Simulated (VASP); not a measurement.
Input of a VASP 6.6.1 run:

Contents of INCAR:

```
SYSTEM = B3N4
  PREC = Accurate
  ENCUT = 520
  EDIFF = 1E-6
  ISMEAR = 0
  SIGMA = 0.05
  LREAL = .False.
  LASPH = .True.
  NELM = 80
  ALGO = Normal
  ISIF = 2
  LWAVE = .False.
  LCHARG = .True.
  LDIPOL = .True.
  IDIPOL = 3
  DIPOL = 0.5 0.5 0.315
  GGA = PE
  IVDW = 12
  LELF = .True.
  LVHAR = .True.
  LVACPOTAV = .True.
  NBANDS = 42
```

File KPOINTS:

```
Automatic mesh
0
Gamma
  6 8 1
  0 0 0
```

File POSCAR:

```
B3N4
1.0
    5.0107822389      0.0000000000      0.0000000000
   -1.2526955597      3.3759068817      0.0000000000
    0.0000000000      0.0000000000     23.4409409452
N B
8 6
Direct
    0.0225224603      0.0900898411      0.1706416141
    0.5225224603      0.0900898411      0.1706416141
    0.3069455752      0.2277823008      0.2610541488
    0.8069455752      0.2277823008      0.2610541488
    0.0866484587      0.3466275527      0.3533460338
    0.5866484587      0.3466275527      0.3533460338
    0.3437108248      0.3748772852      0.5264695207
    0.3437108248      0.3748772852      0.5733959646
    0.2842051402      0.1368205610      0.2007528062
    0.7842051402      0.1368205610      0.2007528062
    0.0673540684      0.2694189847      0.2895469474
    0.5673540684      0.2694189847      0.2895469474
    0.3437108248      0.3748772852      0.3814241487
    0.8437108248      0.3748772852      0.3814241487
```

Potentials or basis: VASP PAW PBE potentials, release 64 (N, B).

Launch:

```console
$ cat potpaw_PBE.64/N/POTCAR potpaw_PBE.64/B/POTCAR > POTCAR
$ mpirun -np 1 vasp_std > vasp.out
```

(1) Predict the dispersion energy per atom.

(2) Estimate the largest force.

(3) What does it give for the band gap on the k mesh?

Answers

(1) -0.102 eV.

(2) 4.010 eV/Å.

(3) zero (bands 29 and 30 overlap by 0.42 eV).

Caveat: the standard files for N, O and F lose accuracy on very short bonds.

Cost: the PBE+D3(BJ) single point behind this (14 atoms in its input) needed 9.9 min on one MPI rank of Intel Xeon 6975P-C (Granite Rapids). The host was shared with other jobs, which can slow a run.
